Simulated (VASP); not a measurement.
# Rb (Im-3m) in VASP: a series of runs

The runs below take Rb through single point, relaxation of cell and atoms, with PBE.

All numbers are computed with VASP 6.6.1; they aren't measurements. Logs are shortened: lines on timing, memory, paths and dates and some standing lists are left out, and cuts for length are marked.

## 1. The cell of the first run

The structure is cubic, space group Im-3m (No. 229). Conventional cell: a = 5.252 Å, b = 5.252 Å, c = 5.252 Å, α = 90.00°, β = 90.00°, γ = 90.00°.

## 2. Single point, PBE

INCAR

```
SYSTEM = Rb
PREC     = Accurate       ! precision mode
ENCUT    = 520            ! plane-wave cutoff, eV
EDIFF    = 1E-7           ! SCF threshold, eV
ISMEAR   = -1             ! smearing method
SIGMA    = 0.08           ! smearing width, eV
LREAL    = .False.        ! projectors in reciprocal space
LASPH    = .True.         ! aspherical terms in the spheres
NELM     = 60             ! most SCF steps
ALGO     = Normal         ! electronic algorithm
ISIF     = 2              ! what is computed and relaxed
LWAVE    = .False.        ! write WAVECAR
LCHARG   = .False.        ! write CHGCAR
GGA      = PE             ! functional
NBANDS   = 10             ! bands
```

KPOINTS

```
regular mesh
0
Gamma
  10 10 10
  0 0 0
```

POSCAR

```
Rb
1.0
   -2.6260186644      2.6260186644      2.6260186644
    2.6260186644     -2.6260186644      2.6260186644
    2.6260186644      2.6260186644     -2.6260186644
Rb
1
Direct
    0.0000000000      0.0000000000      0.0000000000
```

Potentials or basis: VASP PAW PBE potentials, release 64 (Rb_sv).

Started as:

```console
$ cat potpaw_PBE.64/Rb_sv/POTCAR > POTCAR
$ mpirun -np 1 vasp_std > vasp.out
```

OUTCAR:

```text
SYSTEM = Rb
   PREC = Accurate
   ENCUT = 520
   EDIFF = 1E-7
   ISMEAR = -1
   LREAL = .False.
   LASPH = .True.
   NELM = 60
   ISIF = 2
   GGA = PE

 ion  position               nearest neighbor table
   1  0.000  0.000  0.000-

  LATTYP: Found a body centered cubic cell.
 ALAT       =     5.2520373288

  Lattice vectors:

 A1 = (  -2.6260186644,   2.6260186644,   2.6260186644)
 A2 = (   2.6260186644,  -2.6260186644,   2.6260186644)
 A3 = (   2.6260186644,   2.6260186644,  -2.6260186644)

Analysis of symmetry for initial positions (statically):
=====================================================================
 Subroutine PRICEL returns:
 Original cell was already a primitive cell.

 Routine SETGRP: Setting up the symmetry group for a
 body centered cubic supercell.

 Subroutine GETGRP returns: Found 48 space group operations
 (whereof 48 operations were pure point group operations)
 out of a pool of 48 trial point group operations.

The static configuration has the point symmetry O_h .

Analysis of symmetry for dynamics (positions and initial velocities):
=====================================================================
 Subroutine PRICEL returns:
 Original cell was already a primitive cell.

 Routine SETGRP: Setting up the symmetry group for a
 body centered cubic supercell.

 Subroutine GETGRP returns: Found 48 space group operations
 (whereof 48 operations were pure point group operations)
 out of a pool of 48 trial point group operations.

The dynamic configuration has the point symmetry O_h .

 Subroutine INISYM returns: Found 48 space group operations
 (whereof 48 operations are pure point group operations),
 and found     1 'primitive' translations

----------------------------------------------------------------------------------------

                                     Primitive cell

  volume of cell :      72.4358

  direct lattice vectors                    reciprocal lattice vectors
    -2.626018664  2.626018664  2.626018664     0.000000000  0.190402302  0.190402302
     2.626018664 -2.626018664  2.626018664     0.190402302  0.000000000  0.190402302
     2.626018664  2.626018664 -2.626018664     0.190402302  0.190402302  0.000000000

  length of vectors
     4.548397748  4.548397748  4.548397748     0.269269518  0.269269518  0.269269518

  position of ions in fractional coordinates (direct lattice)
     0.000000000  0.000000000  0.000000000

  ion indices of the primitive-cell ions
   primitive index   ion index
                 1           1

----------------------------------------------------------------------------------------

 KPOINTS: regular mesh

Automatic generation of k-mesh.
 Grid dimensions read from file:
 generate k-points for:   10   10   10

 Generating k-lattice:

  Cartesian coordinates                     Fractional coordinates (reciprocal lattice)
     0.000000000  0.019040230  0.019040230     0.100000000  0.000000000  0.000000000
     0.019040230  0.000000000  0.019040230     0.000000000  0.100000000  0.000000000
     0.019040230  0.019040230  0.000000000     0.000000000  0.000000000  0.100000000

  Length of vectors
     0.026926952  0.026926952  0.026926952

  Shift w.r.t. Gamma in fractional coordinates (k-lattice)
     0.000000000  0.000000000  0.000000000

 Subroutine IBZKPT returns following result:
 ===========================================

 Found     47 irreducible k-points:

 Following reciprocal coordinates:
            Coordinates               Weight
  0.000000  0.000000  0.000000      1.000000
  0.100000  0.000000  0.000000     12.000000
  0.200000  0.000000  0.000000     12.000000
  0.300000  0.000000  0.000000     12.000000
  0.400000  0.000000  0.000000     12.000000
  0.500000  0.000000  0.000000      6.000000
[... 16 lines left out ...]
  0.300000  0.300000  0.100000      8.000000
 -0.300000  0.300000  0.100000     24.000000
 [... further k-points ...]
   k-points           NKPTS =     47   k-points in BZ     NKDIM =     47   number of bands    NBANDS=     10
   number of dos      NEDOS =    301   number of ions     NIONS =      1
   total plane-waves  NPLWV =  46656
   dimension x,y,z NGX =    36 NGY =   36 NGZ =   36
   dimension x,y,z NGXF=    72 NGYF=   72 NGZF=   72
   ions per type =               1
   NGX,Y,Z   is equivalent  to a cutoff of  13.16, 13.16, 13.16 a.u.
   NGXF,Y,Z  is equivalent  to a cutoff of  26.32, 26.32, 26.32 a.u.
 SYSTEM =  Rb
   PREC   = accura    normal or accurate (medium, high low for compatibility)
   ISTART =      0    job   : 0-new  1-cont  2-samecut
   ICHARG =      2    charge: 1-file 2-atom 10-const
   ISPIN  =      1    spin polarized calculation?
   LNONCOLLINEAR =      F non collinear calculations
   LSORBIT =      F    spin-orbit coupling
   LASPH  =      T    aspherical Exc in radial PAW
   ENCUT  =  520.0 eV  38.22 Ry    6.18 a.u.   8.46  8.46  8.46*2*pi/ulx,y,z
   NELM   =     60;   NELMIN=  2; NELMDL= -5     # of ELM steps
   EDIFF  = 0.1E-06   stopping-criterion for ELM
   LREAL  =      F    real-space projection
   EDIFFG = 0.1E-05   stopping-criterion for IOM
   NSW    =      0    number of steps for IOM
   IBRION =     -1    ionic relax: 0-MD 1-quasi-New 2-CG
   NFREE  =      0    steps in history (QN), initial steepest desc. (CG)
   ISIF   =      2    stress and relaxation
   ISYM   =      2    0-nonsym 1-usesym 2-fastsym
   POTIM  = 0.5000    time-step for ionic-motion
   TEBEG  =    0.0;   TEEND  =   0.0 temperature during run
   PSTRESS=    0.0 pullay stress
   NELECT =       9.0000    total number of electrons
   NUPDOWN=      -1.0000    fix difference up-down
   EMIN   =  10.00;   EMAX   =-10.00  energy-range for DOS
   EFERMI =   0.00;   METHOD = LEGACY
   ISMEAR =    -1;   SIGMA  =   0.08  broadening in eV -4-tet -1-fermi 0-gaus
   EFERMI_NEDOS =   21; number of points for ismear=-14 and -15
   IALGO  =     38    algorithm
   IMIX   =      4    mixing-type and parameters
     AMIX     =   0.40;   BMIX     =  1.00
     AMIX_MAG =   1.60;   BMIX_MAG =  1.00
  volume/ion in A,a.u.               =      72.44       488.82
  Fermi-wavevector in a.u.,A,eV,Ry     =   0.816904  1.543725  9.079612  0.667333
  Thomas-Fermi vector in A             =   1.927256
   LORBIT       =      0    0 simple, 1 ext, 2 COOP (PROOUT), +10 PAW based schemes
   GGA     = PE    functional components
   LHFCALC =     F    Hartree Fock is set to
   AEXX    =    0.0000 exact exchange contribution
   IVDW    =     0    specifies the selected vdW correction
   LEPSILON=     F    determine dielectric tensor
   LRPA    =     F    only Hartree local field effects (RPA)
 non-spin polarized calculation
  energy-cutoff  :      520.00
  volume of cell :       72.44
 maximum number of plane-waves:      1969
 NGX is ok and might be reduce to    36

 number of electron       9.0000000 magnetization

 Free energy of the ion-electron system (eV)
  ---------------------------------------------------
  ext. energy  EPLUGINS =         0.00000000
  ---------------------------------------------------
  free energy    TOTEN  =        -0.89601867 eV

  energy without entropy =       -0.87467259  energy(sigma->0) =       -0.88534563

 E-fermi :   0.5983     XC(G=0):  -6.0486

 val. band max:        0.5123181769   @ k =  -0.3000   0.3000   0.3000
 cond. band min:       0.6105101442   @ k =   0.3000   0.2000   0.0000
 fundamental gap:      0.0981919673
 Fermi energy:         0.5983226274

 k-point     1 :       0.0000    0.0000    0.0000
  band No.  band energies     occupation
      1     -28.2246      2.00000
      2     -12.2306      2.00000
      3     -12.2306      2.00000
      4     -12.2306      2.00000
      5      -1.6954      2.00000
      6       4.4687      0.00000
      7       4.4687      0.00000
      8       4.4687      0.00000
      9       5.5761      0.00000
     10       5.5761      0.00000

 k-point     2 :       0.1000    0.0000    0.0000
  band No.  band energies     occupation
      1     -28.2234      2.00000
      2     -12.2512      2.00000
      3     -12.2370      2.00000
      4     -12.2307      2.00000
      5      -1.5489      2.00000
      6       4.2622      0.00000
      7       4.2791      0.00000
      8       4.6120      0.00000
      9       5.3194      0.00000
     10       5.5280      0.00000

 k-point     3 :       0.2000    0.0000    0.0000
  band No.  band energies     occupation
      1     -28.2204      2.00000
      2     -12.3041      2.00000
      3     -12.2535      2.00000
      4     -12.2310      2.00000
      5      -1.1291      2.00000
      6       3.5647      0.00000
      7       3.8880      0.00000
      8       5.0350      0.00000
      9       5.3082      0.00000
     10       5.4815      0.00000

 k-point     4 :       0.3000    0.0000    0.0000
  band No.  band energies     occupation
      1     -28.2165      2.00000
      2     -12.3676      2.00000
      3     -12.2739      2.00000
      4     -12.2313      2.00000
      5      -0.4943      2.00000
      6       2.7694      0.00000
      7       3.5199      0.00000
      8       5.4701      0.00000
      9       5.5694      0.00000
     10       5.7181      0.00000

 k-point     5 :       0.4000    0.0000    0.0000
  band No.  band energies     occupation
      1     -28.2134      2.00000
      2     -12.4177      2.00000
      3     -12.2902      2.00000
      4     -12.2316      2.00000
      5       0.2476      1.97537
      6       2.0497      0.00000
      7       3.2755      0.00000
      8       5.4463      0.00000
      9       5.8545      0.00000
     10       6.6287      0.00000

 k-point     6 :       0.5000    0.0000    0.0000
  band No.  band energies     occupation
      1     -28.2122      2.00000
      2     -12.4365      2.00000
      3     -12.2964      2.00000
      4     -12.2317      2.00000
      5       0.7540      0.25003
      6       1.5854      0.00001
      7       3.1909      0.00000
      8       5.3427      0.00000
      9       6.3148      0.00000
     10       6.4022      0.00000
[... 183 lines left out ...]
 k-point    21 :       0.3000    0.2000    0.1000
  band No.  band energies     occupation
      1     -28.2118      2.00000
      2     -12.3933      2.00000
      3     -12.3217      2.00000
      4     -12.2674      2.00000
      5       1.1812      0.00137
      6       1.9112      0.00000
      7       2.4467      0.00000
      8       4.9159      0.00000
      9       6.1144      0.00000
     10       6.3640      0.00000

 k-point    22 :      -0.2000    0.2000    0.1000
  band No.  band energies     occupation
      1     -28.2193      2.00000
      2     -12.3043      2.00000
      3     -12.2603      2.00000
      4     -12.2468      2.00000
      5      -0.9925      2.00000
      6       3.5940      0.00000
      7       3.9297      0.00000
      8       4.5175      0.00000
      9       5.0113      0.00000
     10       6.0596      0.00000

 k-point    23 :       0.3000    0.3000    0.1000
  band No.  band energies     occupation
      1     -28.2114      2.00000
      2     -12.3599      2.00000
      3     -12.3599      2.00000
      4     -12.2737      2.00000
      5       1.8314      0.00000
      6       1.8314      0.00000
      7       1.9511      0.00000
      8       4.6233      0.00000
      9       6.2336      0.00000
     10       6.2336      0.00000

 k-point    24 :      -0.3000    0.3000    0.1000
  band No.  band energies     occupation
      1     -28.2155      2.00000
      2     -12.3647      2.00000
      3     -12.2809      2.00000
      4     -12.2464      2.00000
      5      -0.3673      1.99999
      6       2.7873      0.00000
      7       3.6005      0.00000
      8       4.6417      0.00000
      9       5.6812      0.00000
     10       6.1366      0.00000

 [... further k-points ...]
[... 5 lines left out ...]
  --------------------------------------------------------------------------------------
  -------------------------------------------------------------------------------------
  Total        0.4448799      0.4448799      0.4448799      0.0000000      0.0000000      0.0000000
  in kB        9.8401103      9.8401103      9.8401103      0.0000000      0.0000000      0.0000000
  external PRESSURE =       9.8401103 kB  Pullay stress =       0.0000000 kB

 VOLUME and BASIS-vectors are now :
 -----------------------------------------------------------------------------
  energy-cutoff  :      520.00
  volume of cell :       72.44
      direct lattice vectors                 reciprocal lattice vectors
    -2.626018664  2.626018664  2.626018664     0.000000000  0.190402302  0.190402302
     2.626018664 -2.626018664  2.626018664     0.190402302  0.000000000  0.190402302
     2.626018664  2.626018664 -2.626018664     0.190402302  0.190402302  0.000000000

 POSITION                                       TOTAL-FORCE (eV/Angst)
 -----------------------------------------------------------------------------------
      0.00000      0.00000      0.00000        -0.000000      0.000000     -0.000000
 -----------------------------------------------------------------------------------
    total drift:                               -0.000000      0.000000      0.000000

  FREE ENERGIE OF THE ION-ELECTRON SYSTEM (eV)
  ---------------------------------------------------
  free  energy   TOTEN  =        -0.8960186678 eV

  energy  without entropy=       -0.8746725876  energy(sigma->0) =       -0.88534563
```

It took 11 s on 1 thread of Intel Xeon 6975P-C (Granite Rapids), shared host; peak memory 0.21 GiB.

Results:

| Item | Value |
| --- | --- |
| Free energy | -0.8960 eV |
| Pressure | 1.0 GPa |
| Band gap on the k mesh | zero (an odd number of electrons rules out a gap without spin polarisation) |

## 3. Single point, PBE

INCAR

```
  PREC = Accurate
  ENCUT = 520
  EDIFF = 1E-6
  ISMEAR = -1
  SIGMA = 0.08
  LREAL = F
  LASPH = T
  NELM = 100
  ALGO = Normal
  ISIF = 2
  LWAVE = F
  LCHARG = F
  GGA = PE
  NBANDS = 10
```

KPOINTS

```
Automatic mesh
0
Gamma
  10 10 10
```

POSCAR is that of step 2.

Potentials or basis: VASP PAW PBE potentials, release 64 (Rb_sv).

Started as:

```console
$ cat potpaw_PBE.64/Rb_sv/POTCAR > POTCAR
$ mpirun -np 1 vasp_std > vasp.out
```

It took 10 s on 1 thread of Intel Xeon 6975P-C (Granite Rapids), shared host; peak memory 0.2 GiB.

The run converged. Its results:

| Property | Result |
| --- | --- |
| Free energy | -0.8960 eV |
| Pressure | 1.0 GPa |
| Band gap on the k mesh | zero (an odd number of electrons rules out a gap without spin polarisation) |

Levels at points of the mesh, in eV from the Fermi level:
```tsv
k point	band 1	band 2	band 3	band 4	band 5	band 6	band 7	band 8
(0.00, 0.00, 0.00)	-28.82	-12.83	-12.83	-12.83	-2.29	3.87	3.87	3.87
(0.50, 0.00, 0.00)	-28.81	-13.03	-12.89	-12.83	0.16	0.99	2.59	4.74
(0.50, 0.50, 0.50)	-28.80	-12.97	-12.97	-12.97	1.06	1.06	3.91	3.91
```

## 4. Relaxation of cell and atoms, PBE, target pressure 1 GPa, at which the enthalpy is minimised

INCAR

```
PREC = Accurate
ENCUT = 600
EDIFF = 1E-6
ISMEAR = -1
SIGMA = 0.08
LREAL = False
LASPH = True
NELM = 100
ALGO = Normal
ISIF = 3
LWAVE = False
LCHARG = False
GGA = PE
IBRION = 2
NSW = 60
EDIFFG = -0.005
PSTRESS = 10.0
```

KPOINTS is that of step 3.

POSCAR is that of step 3.

Started as:

```console
$ cat potpaw_PBE.64/Rb_sv/POTCAR > POTCAR
$ mpirun -np 1 vasp_std > vasp.out
```

Wall time 12 s (1 thread of Intel Xeon 6975P-C (Granite Rapids), shared host); peak memory 0.22 GiB.

It converged, with:

```
Free energy                                                : -0.8956 eV
Relaxed volume                                             : 72.38 Å³/atom
Relaxed cell                                               : a = 4.547 Å, b = 4.547 Å, c = 4.547 Å, α = 109.47°, β = 109.47°, γ = 109.47°
Space group after relaxing (to 0.1 Å)                      : Im-3m (No. 229)
Energy change on relaxing (the run minimises the enthalpy) : +0.4 meV/atom
Ionic steps                                                : 2
Pressure after relaxing                                    : 1.0 GPa
Band gap on the k mesh                                     : zero (an odd number of electrons rules out a gap without spin polarisation)
```

Step by step:
| step | energy change (eV) | largest force (eV/Å) | pressure (GPa) | volume (Å³) |
| --- | --- | --- | --- | --- |
| 1 | 0.0000 | 0.0000 | 0.99 | 72.44 |
| 2 | 0.0004 | 0.0000 | 0.99 | 72.38 |

Final structure:
```
Rb
1.0
    -2.62530    2.62530    2.62530
     2.62530   -2.62530    2.62530
     2.62530    2.62530   -2.62530
Rb
1
Direct
  0.00000 0.00000 0.00000
```

Levels at points of the mesh, in eV from the Fermi level:
| k point | band 1 | band 2 | band 3 | band 4 | band 5 | band 6 | band 7 | band 8 |
| --- | --- | --- | --- | --- | --- | --- | --- | --- |
| (0.00, 0.00, 0.00) | -28.82 | -12.83 | -12.83 | -12.83 | -2.29 | 3.87 | 3.87 | 3.87 |
| (0.50, 0.00, 0.00) | -28.81 | -13.03 | -12.89 | -12.83 | 0.16 | 0.99 | 2.59 | 4.75 |
| (0.50, 0.50, 0.50) | -28.80 | -12.97 | -12.97 | -12.97 | 1.05 | 1.05 | 3.91 | 3.91 |

Caveat: the cell is relaxed towards a set pressure, so the run minimises the enthalpy, not the energy.

(Part 1 of 2 ends here.)

The gap in the log of VASP goes by the Fermi energy; the results here count the filled bands.